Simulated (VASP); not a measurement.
A run of VASP 6.6.1 is set up as follows.

File POSCAR:

```
Ta3N5
1.0
    1.9361979863     -5.1304646549      0.0000000000
    1.9361979863      5.1304646549      0.0000000000
    0.0000000000      0.0000000000     10.2961369585
Ta N
6 10
Direct
    0.8032524304      0.1967475696      0.2500000000
    0.1967475696      0.8032524304      0.7500000000
    0.8666574269      0.1333425731      0.5599677494
    0.1333425731      0.8666574269      0.0599677494
    0.1333425731      0.8666574269      0.4400322506
    0.8666574269      0.1333425731      0.9400322506
    0.2369342921      0.7630657079      0.2500000000
    0.7630657079      0.2369342921      0.7500000000
    0.9530253027      0.0469746973      0.1187597115
    0.0469746973      0.9530253027      0.6187597115
    0.0469746973      0.9530253027      0.8812402885
    0.9530253027      0.0469746973      0.3812402885
    0.6921000531      0.3078999469      0.0740549067
    0.3078999469      0.6921000531      0.5740549067
    0.3078999469      0.6921000531      0.9259450933
    0.6921000531      0.3078999469      0.4259450933
```

INCAR.step1

```
SYSTEM = Ta3N5
PREC = Accurate
ENCUT = 520
ISMEAR = 0
SIGMA = 0.02
LREAL = Auto
LASPH = .True.
NELM = 100
NBANDS = 72
GGA = PE
ALGO = Normal
EDIFF = 1E-4
LWAVE = .True.
LCHARG = .False.
KPAR = 4
```

The input INCAR.step2:

```
SYSTEM = Ta3N5
PREC = Accurate
ENCUT = 520
EDIFF = 1E-6
ISMEAR = 0
SIGMA = 0.02
LREAL = Auto
LASPH = .True.
NELM = 100
ALGO = Normal
ISIF = 2
LWAVE = .False.
LCHARG = .False.
METAGGA = R2SCAN
LMIXTAU = .True.
NBANDS = 72
ISTART = 1
KPAR = 4
```

KPOINTS

```
Automatic mesh
0
Gamma
  8 8 4
  0 0 0
```

Potentials or basis: VASP PAW PBE potentials, release 64 (Ta_pv, N).

Launch:

```console
$ cat potpaw_PBE.64/Ta_pv/POTCAR potpaw_PBE.64/N/POTCAR > POTCAR
$ cp INCAR.step1 INCAR
$ mpirun -np 4 vasp_std > vasp.out
$ cp INCAR.step2 INCAR
$ mpirun -np 4 vasp_std > vasp.out
```

Question: What does it give for the pressure?

Answer: 1.4 GPa.

Question: What does it give for the band gap on the k mesh?

Answer: 1.60 eV (least direct gap 1.82 eV).

Stress tensor (GPa, compression positive):
```
1.38 0.00 0.00
0.00 1.49 0.00
0.00 0.00 1.28
```

Caveat: the PAW data sets were made with another functional, which shifts forces and pressure a little; spin-orbit coupling is left out, which moves the levels of the heavy elements. A k mesh can miss the band edges.

The r2SCAN single point behind this (16 atoms in its input) took 43 min on 4 MPI ranks of AMD EPYC 9755. The host was shared with other jobs, which can slow a run.
